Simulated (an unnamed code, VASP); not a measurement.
**Two plane-wave programs on GaAs**

The input INCAR:

```
PREC = Accurate ; ENCUT = 520
EDIFF = 1E-6 ; ISMEAR = -1
SIGMA = 0.02 ; LREAL = F
LASPH = T ; NELM = 80
ALGO = Normal ; ISIF = 2
LWAVE = F ; LCHARG = T
GGA = PE ; LELF = T
LVHAR = T ; NBANDS = 16
```

KPOINTS

```
Automatic mesh
0
Gamma
  8 8 8
```

Contents of POSCAR:

```
GaAs
1.0
    0.0548412017      2.8312645952      2.8312645952
    2.8312645952      0.0548412017      2.8312645952
    2.8312645952      2.8312645952      0.0548412017
Ga As
1 1
Direct
    0.0013142805      0.0013142805      0.0013142805
    0.2486857195      0.2486857195      0.2486857195
```

Input for the unnamed code:

```yaml
crystal:
  lattice:
    - [0.0548412017, 2.8312645952, 2.8312645952]
    - [2.8312645952, 0.0548412017, 2.8312645952]
    - [2.8312645952, 2.8312645952, 0.0548412017]
  atoms:
    - { symbol: Ga, position: [0.0013142805, 0.0013142805, 0.0013142805] }
    - { symbol: As, position: [0.2486857195, 0.2486857195, 0.2486857195] }
kpoints:
  mp_grid: { grid: [8, 8, 8] }
  band_path:
    path:
      - [0.0, 0.0, 0.0]
      - [-0.5, -0.5, 0.0]
      - [-0.375, -0.375, 0.25]
      - [-0.375, 0.0, 0.375]
      - [0.0, 0.0, 0.5]
      - [-0.5, -0.25, 0.25]
    npoints: 1
hamiltonian:
  xc: pbe
scf:
  occupations: { method: fermi_dirac, width: 0.02 }
  n_extra_bands: 4
output:
  forces: true
  stress: true
  eigenvalues: true
```

Change from the starting cell: epitaxial_111 strain -2.0%.

Alike in both runs: task single point; functional PBE; k mesh 8 × 8 × 8; occupations fermi-dirac, width 0.02 eV; no spin polarisation.

|  | VASP | unnamed code |
| --- | --- | --- |
| version | VASP 6.6.1 | unnamed code |
| potentials or method | VASP PAW PBE potentials, release 64 (Ga_d, As) | plane waves, PAW |
| plane-wave cutoff (eV) | 520 | 420 |
| valence electrons in the cell | 18 | 28 |

```tsv
	VASP	unnamed code	unnamed code less VASP
pressure (GPa)	5.5	5.3	-0.21
traceless stress, the component that is largest in VASP (GPa)	-1.18	-1.18	-0.001
rms of the force components (eV/Å)	0.016	0.015	-0.0006
```

Atom by atom the forces differ by 0.001 eV/Å (rms over components). VASP's potentials hold 18 valence electrons a cell and the unnamed code's 28, so a difference there can come from the potentials and not from the codes.

Cost of the runs:

|  | unnamed code | VASP |
| --- | --- | --- |
| wall time | 2 s | not given |
| run on | 2 threads | 1 core |
| processor | AMD EPYC 7R13 (Zen 3) | Intel Xeon 8259CL |
| launch command | `dft run input.yaml --threads 2 --pin off --max-ram 29491MiB --backend cpu --events-out ev --progress --plain --runs-dir out` | `mpirun -np 1 vasp_std > vasp.out` |

Each run was timed once on a shared host, so it is rough. A time includes anything else that the run computed. The unnamed code was a development build. These times show the scale of the cost.
